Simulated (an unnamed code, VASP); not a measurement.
# Two plane-wave programs on EuOs

Contents of INCAR:

```
SYSTEM = EuOs
  PREC = Accurate
  ENCUT = 520
  EDIFF = 1E-6
  ISMEAR = 0
  SIGMA = 0.05
  LREAL = .False.
  LASPH = .True.
  NELM = 150
  ALGO = Normal
  ISIF = 2
  LWAVE = .False.
  LCHARG = .False.
  ISPIN = 2
  MAGMOM = 7.42 0
  LORBIT = 11
  LMAXMIX = 6
  LDAU = .True.
  LDAUTYPE = 2
  LDAUL = 3 -1
  LDAUU = 6 0
  LDAUJ = 0 0
  LDAUPRINT = 1
  GGA = PE
  NBANDS = 24
```

The input KPOINTS:

```
Automatic mesh
0
Gamma
  8 8 8
  0 0 0
```

The input POSCAR:

```
EuOs
1.0
    3.5222788475      0.0000000000      0.0000000000
    0.0000000000      3.5222788475      0.0000000000
    0.0000000000      0.0000000000      3.5222788475
Eu Os
1 1
Direct
    0.0000000000      0.0000000000      0.0000000000
    0.5227125686      0.5000000000      0.5000000000
```

Input for the unnamed code:

```yaml
crystal:
  lattice:
    - [3.5222788475, 0.0, 0.0]
    - [0.0, 3.5222788475, 0.0]
    - [0.0, 0.0, 3.5222788475]
  atoms:
    - { symbol: Eu, position: [0.0, 0.0, 0.0], spin: 7.42 }
    - { symbol: Os, position: [0.5227125686, 0.5, 0.5] }
basis:
  ecutwfc: 420
  ecutrho_ratio: 4
kpoints:
  mp_grid: { grid: [8, 8, 8] }
hamiltonian:
  xc: pbe
  hubbard: { sites: [{ species: Eu, l: f, u_eff: 6.0 }] }
scf:
  occupations: { method: gaussian, width: 0.05 }
  lower_state_search: "off"
output:
  forces: true
  stress: true
  eigenvalues: true
  populations: true
  hubbard: { sites: [{ species: Eu, l: f }] }
  write_density: true
  write_potential: true
  elf: true
  volumetric_format: npy
magnetization:
  spin_polarized: true
checkpoint:
  read: start.run
  write: ck
  compress: false
  write_wavefunctions: false
  write_every: 100000
```

Alike in both runs: task single point; functional PBE; k mesh 8 × 8 × 8; occupations gaussian, width 0.05 eV; collinear spin; Hubbard terms Eu f U = 6.0 eV.

```csv
,VASP,unnamed code
version,VASP 6.6.1,unnamed code
potentials or method,"VASP PAW PBE potentials, release 64 (Eu, Os)","scalar-relativistic, plane waves, PAW"
plane-wave cutoff (eV),520,420
valence electrons in the cell,25,33
```

|  | VASP | unnamed code | unnamed code less VASP |
| --- | --- | --- | --- |
| gap on the k mesh at the Fermi level (eV) | none | none | - |
| pressure (GPa) | -4.1 | 0.2 | +4.28 |
| traceless stress, the component that is largest in VASP (GPa) | -0.10 | -0.19 | -0.097 |
| rms of the force components (eV/Å) | 0.220 | 0.241 | +0.0215 |
| net moment per atom (μB) | 2.99 | 2.90 | -0.086 |
| size of the moment on the site where the two differ most (μB) | 0.35 | 1.05 | +0.704 |

Site moments also hang on the region over which each program counts them. The programs project onto different local orbitals, so the same U acts differently, and such runs can settle in different states. Atom by atom the forces differ by 0.021 eV/Å (rms over components). A gap of «none» marks a metal or a gap that the smearing closes. VASP's potentials hold 25 valence electrons a cell and the unnamed code's 33, so a difference there can come from the potentials and not from the codes. The unnamed code's warnings: filled band counts differ across k points.

Spin-orbit coupling is off throughout.

Cost of the runs:

|  | unnamed code | VASP |
| --- | --- | --- |
| wall time | 12 s | not given |
| run on | 2 threads | 1 core |
| processor | Arm Neoverse V2 | Intel Xeon 6975P-C (Granite Rapids) |
| launch command | `dft run input.yaml --threads 2 --pin off --max-ram 2662MiB --backend cpu --events-out ev --progress --plain --runs-dir out` | `mpirun -np 1 vasp_std > vasp.out` |

Each time is that of a single run on a host shared with other jobs, which can slow it. A run may also have computed things that aren't shown. The unnamed code was a development build.
